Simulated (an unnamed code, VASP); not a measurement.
SnO: VASP beside the unnamed code

Contents of INCAR:

```
ALGO = Normal
EDIFF = 1E-6
ENCUT = 520
GGA = PS
GGA_COMPAT = F
ISIF = 2
ISMEAR = -1
LASPH = T
LCHARG = F
LORBIT = 11
LORBMOM = T
LREAL = F
LSORBIT = T
LWAVE = F
MAGMOM = 0 0 0 0 0 0 0 0 0 0 0 0
NBANDS = 54
NELM = 150
PREC = Accurate
SIGMA = 0.05
```

File KPOINTS:

```
k-points
0
Gamma
  7 7 6
```

The input POSCAR:

```
SnO
1.0
    3.7358428604      0.0000000000      0.0000000000
    0.0000000000      3.7358428604      0.0000000000
    0.0000000000      0.0000000000      4.7871523832
Sn O
2 2
Direct
    0.5000000000      0.0000000000      0.7646261400
    0.0000000000      0.5000000000      0.2353738600
    0.0000000000      0.0000000000      0.0000000000
    0.5000000000      0.5000000000      0.0000000000
```

The input input.yaml:

```yaml
crystal:
  lattice:
    - [3.7358428604, 0.0, 0.0]
    - [0.0, 3.7358428604, 0.0]
    - [0.0, 0.0, 4.7871523832]
  atoms:
    - { symbol: Sn, position: [0.5, 0.0, 0.76462614] }
    - { symbol: Sn, position: [0.0, 0.5, 0.23537386] }
    - { symbol: O, position: [0.0, 0.0, 0.0] }
    - { symbol: O, position: [0.5, 0.5, 0.0] }
hamiltonian:
  xc: pbesol
  pseudopotentials: { kind: paw_fr }
magnetization:
  noncollinear: true
  spin_orbit: true
kpoints:
  mp_grid: { grid: [7, 7, 6] }
scf:
  occupations: { method: fermi_dirac, width: 0.05 }
output:
  forces: true
  stress: true
  eigenvalues: true
  write_density: true
  write_potential: true
  elf: true
  volumetric_format: npy
```

Alike in both runs: task single point; functional PBEsol; k mesh 7 × 7 × 6; occupations fermi-dirac, width 0.05 eV; non-collinear spin, spin-orbit coupling.

```csv
,VASP,unnamed code
version,VASP 6.6.1,unnamed code
potentials or method,"VASP PAW PBE potentials, release 64 (Sn_d, O)",unnamed-code PAW
plane-wave cutoff (eV),520,420
valence electrons in the cell,40,40
```

The unnamed code gave:

| Item | Value |
| --- | --- |
| pressure (GPa) | 5.9 |
| traceless stress, the component that is largest in VASP (GPa) | -1.20 |
| rms of the force components (eV/Å) | 0.412 |

**Question.** What did VASP give for the same quantities?

**Answer.** Pressure (GPa): 6.3; traceless stress, the component that is largest in VASP (GPa): -1.20; rms of the force components (eV/Å): 0.453.

VASP's potentials were made for PBE, not for PBEsol. Atom by atom the forces differ by 0.041 eV/Å (rms over components). With one functional, cell and mesh, what is left measures potentials, basis and numerics.

Noted on the unnamed code's run: odd divisions of the mesh miss points on the zone boundary, where band edges often lie, so the gap on the mesh can be too wide.

How long it took:

- unnamed code: 15 s of wall time on 2 threads of an Arm Neoverse V2, started by `dft run input.yaml --threads 2 --pin off --max-ram 5120MiB --backend cpu --events-out ev --progress --plain --runs-dir out`.

Each run was timed once on a shared host, so it is rough. A time includes anything else that the run computed. The unnamed code was a development build. These times show the scale of the cost.
